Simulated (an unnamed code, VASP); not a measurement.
## Cd in VASP and in the unnamed code

```
Cd
1.0
     2.96891    0.00000    0.00000
    -1.48445    2.57115    0.00000
     0.00000    0.00000    5.59886
Cd
2
Direct
  0.33333 0.66667 0.25000
  0.66667 0.33333 0.75000
```

Change from the starting cell: volume scaled by 0.99.

Alike in both runs: task single point; functional PBE; k mesh 14 × 14 × 7; occupations fermi-dirac, width 0.05 eV; no spin polarisation.

```csv
,VASP,unnamed code
version,VASP 6.6.1,unnamed code
potentials or method,"VASP PAW PBE potentials, release 64 (Cd), cutoff 520 eV","all-electron LAPW, scalar-relativistic"
```

VASP gave:

```
pressure (GPa)                                                : 4.0
traceless stress, the component that is largest in VASP (GPa) : -1.29
```

Estimate the unnamed code's values.

pressure (GPa): 3.6; traceless stress, the component that is largest in VASP (GPa): -1.13.

The unnamed code ran all-electron here, and VASP with PAW potentials.

Run times:

- unnamed code: 32 s of wall time on 1 thread of an Arm Neoverse V1, started by `dft run input.yaml --threads 1 --pin off --max-ram 3072MiB --backend cpu --events-out ev --progress --plain --runs-dir out`.

Each time is that of a single run on a shared host, so it is rough. A time includes anything else that the run computed. The unnamed code was a development build.
